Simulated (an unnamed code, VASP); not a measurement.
## Ga3Se: VASP beside the unnamed code

```xyz
4
Lattice="4.4325 0.0000 0.0000 0.0000 4.4325 0.0000 0.0000 0.0000 4.4325" Properties=species:S:1:pos:R:3 pbc="T T T"
Se    0.0000    0.0000    0.0000
Ga    2.2162    2.2162    0.0000
Ga    2.2162    0.0000    2.2162
Ga    0.0000    2.2162    2.2162
```

Alike in both runs: task single point; functional PBE-based screened hybrid with a share of 0.5 of exact exchange and HFSCREEN = 0.2078699; k mesh 4 × 4 × 4; occupations fermi-dirac, width 0.05 eV; no spin polarisation.

```csv
,VASP,unnamed code
version,VASP 6.6.1,unnamed code
potentials or method,"VASP PAW PBE potentials, release 64 (Se, Ga_d)",unnamed-code PAW
plane-wave cutoff (eV),520,420
valence electrons in the cell,45,55
```

|  | VASP | unnamed code | unnamed code less VASP |
| --- | --- | --- | --- |
| gap on the k mesh at the Fermi level (eV) | none | none | - |
| pressure (GPa) | -1.4 | -1.4 | 0.00 |

VASP's potentials were made for PBE, not for PBE-based screened hybrid. A gap of «none» marks a metal or a gap that the smearing closes. The functional is the same, so the differences come from potentials, cutoffs and numerics. VASP's potentials hold 45 valence electrons a cell and the unnamed code's 55, so a difference there can come from the potentials and not from the codes.

Run times:

|  | VASP | unnamed code |
| --- | --- | --- |
| wall time | not given | 82 s |
| run on | 4 cores (one MPI rank each) | 2 threads |
| processor | Intel Xeon Platinum 8259CL (Skylake/Cascade Lake) | Intel Xeon at 2.5 GHz (Skylake/Cascade Lake) |
| launch command | `mpirun -np 4 vasp_std > vasp.out` | `dft run input.yaml --threads 2 --pin off --max-ram 5632MiB --backend cpu --events-out ev --progress --plain --runs-dir out` |

Each time is that of a single run on a host shared with other jobs, which can slow it. A time includes anything else that the run computed. The unnamed code was a development build.
